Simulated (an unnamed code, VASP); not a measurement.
# Two plane-wave programs on GePPd3

The input INCAR:

```
PREC     = Accurate       # precision mode
ENCUT    = 600            # plane-wave cutoff, eV
EDIFF    = 1E-6           # SCF threshold, eV
ISMEAR   = 0              # smearing method
SIGMA    = 0.1            # smearing width, eV
LREAL    = F              # projectors in reciprocal space
LASPH    = T              # aspherical terms in the spheres
NELM     = 60             # most SCF steps
ALGO     = Normal         # electronic algorithm
ISIF     = 3              # what is computed and relaxed
LWAVE    = F              # write WAVECAR
LCHARG   = F              # write CHGCAR
GGA      = PE             # functional
IBRION   = 2              # ionic algorithm
NSW      = 90             # ionic steps
EDIFFG   = -0.04          # ionic threshold
```

KPOINTS

```
regular mesh
0
Gamma
  4 4 4
```

POSCAR

```
GePPd3
1.0
    4.1920817274      0.0000000000      0.0000000000
    0.0000000000      4.1920817274      0.0000000000
    0.0000000000      0.0000000000      4.1920817274
Ge P Pd
1 1 3
Direct
    0.5000000000      0.5000000000      0.5000000000
    0.0000000000      0.0000000000      0.0000000000
    0.0000000000      0.5000000000      0.5000000000
    0.5000000000      0.0000000000      0.5000000000
    0.5000000000      0.5000000000      0.0000000000
```

Input for the unnamed code:

```yaml
crystal:
  lattice:
    - [4.1920817274, 0.0, 0.0]
    - [0.0, 4.1920817274, 0.0]
    - [0.0, 0.0, 4.1920817274]
  atoms:
    - { symbol: Ge, position: [0.5, 0.5, 0.5] }
    - { symbol: P, position: [0.0, 0.0, 0.0] }
    - { symbol: Pd, position: [0.0, 0.5, 0.5] }
    - { symbol: Pd, position: [0.5, 0.0, 0.5] }
    - { symbol: Pd, position: [0.5, 0.5, 0.0] }
basis:
  ecutwfc: 420
kpoints:
  mp_grid: { grid: [4, 4, 4] }
hamiltonian:
  xc: pbe
scf:
  occupations: { method: gaussian, width: 0.1 }
  lower_state_search: "off"
output:
  forces: true
  stress: true
  eigenvalues: true
relax:
  adjacent_minimum: "off"
  f_tol: 0.04
  max_steps: 70
  cell: { stress_tol: 0.4 }
```

Alike in both runs: task relaxation of cell and atoms; functional PBE; k mesh 4 × 4 × 4; occupations gaussian, width 0.1 eV; no spin polarisation.

|  | VASP | unnamed code |
| --- | --- | --- |
| version | VASP 6.6.1 | unnamed code |
| potentials or method | VASP PAW PBE potentials, release 64 (Ge_d, P, Pd), cutoff 600 eV | scalar-relativistic, plane waves, PAW |
| valence electrons in the cell | 49 | 73 |

```csv
,VASP,unnamed code,unnamed code less VASP
"gap on the k mesh at the Fermi level, each at its own relaxed structure (eV)",none,none,-
relaxed volume (Å³/atom),19.59,19.51,-0.076
relaxed length of the cell vector where the two differ most in proportion (Å),4.609,4.603,-0.0060
```

A gap of «none» marks a metal or a gap that the smearing closes. VASP's potentials hold 49 valence electrons a cell and the unnamed code's 73, so a difference there can come from the potentials and not from the codes.

The k mesh is coarse, so the values compare programs but aren't converged. Noted on VASP's run: the volume moved by over 15 %.

Cost of the runs:

- unnamed code: 20 s of wall time on 1 thread of an Arm Neoverse V1, started by `dft run input.yaml --threads 1 --pin off --max-ram 2560MiB --backend cpu --events-out ev --progress --plain --runs-dir out`.

Each time is that of a single run on a host shared with other jobs, which can slow it. The unnamed code's time covers its whole relaxation, of 8 steps. The unnamed code was a development build. These times show the scale of the cost.
